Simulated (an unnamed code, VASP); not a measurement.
**One calculation of KZn, two programs**

```
CELL_PARAMETERS angstrom
0.00000 4.35634 4.35634
4.35634 0.00000 4.35634
4.35634 4.35634 0.00000
ATOMIC_POSITIONS crystal
K 0.12500 0.12500 0.12500
K 0.87500 0.87500 0.87500
Zn 0.37500 0.37500 0.37500
Zn 0.62500 0.62500 0.62500
```

Alike in both runs: task relaxation of cell and atoms; functional PBEsol; k mesh 7 × 7 × 7; occupations fermi-dirac, width 0.05 eV; no spin polarisation.

|  | VASP | unnamed code |
| --- | --- | --- |
| version | VASP 6.6.1 | unnamed code |
| potentials or method | VASP PAW PBE potentials, release 64 (K_sv, Zn) | PAW with the unnamed code's default frozen-core files, scalar-relativistic |
| plane-wave cutoff (eV) | 600 | 420 |
| valence electrons in the cell | 42 | 42 |

VASP gave:

```
relaxed volume (Å³/atom)                                     : 29.65
relaxed cell length with the largest relative difference (Å) : 5.515
```

Question: Estimate the unnamed code's values.

Answer: Relaxed volume (Å³/atom): 29.41; relaxed cell length with the largest relative difference (Å): 5.500.

VASP's potentials were made for PBE, not for PBEsol.

Noted on VASP's run: the volume moved by over 15 %.

Run times:

- unnamed code: 14 s of wall time on 1 thread of an Intel Xeon 6975P-C (Granite Rapids), started by `dft run input.yaml --threads 1 --pin off --max-ram 3072MiB --backend cpu --events-out ev --progress --plain --runs-dir out`.

Each run was timed once on a shared host, so it is rough. The unnamed code's time covers its whole relaxation, of 6 steps. The unnamed code was a development build. These times show the scale of the cost.
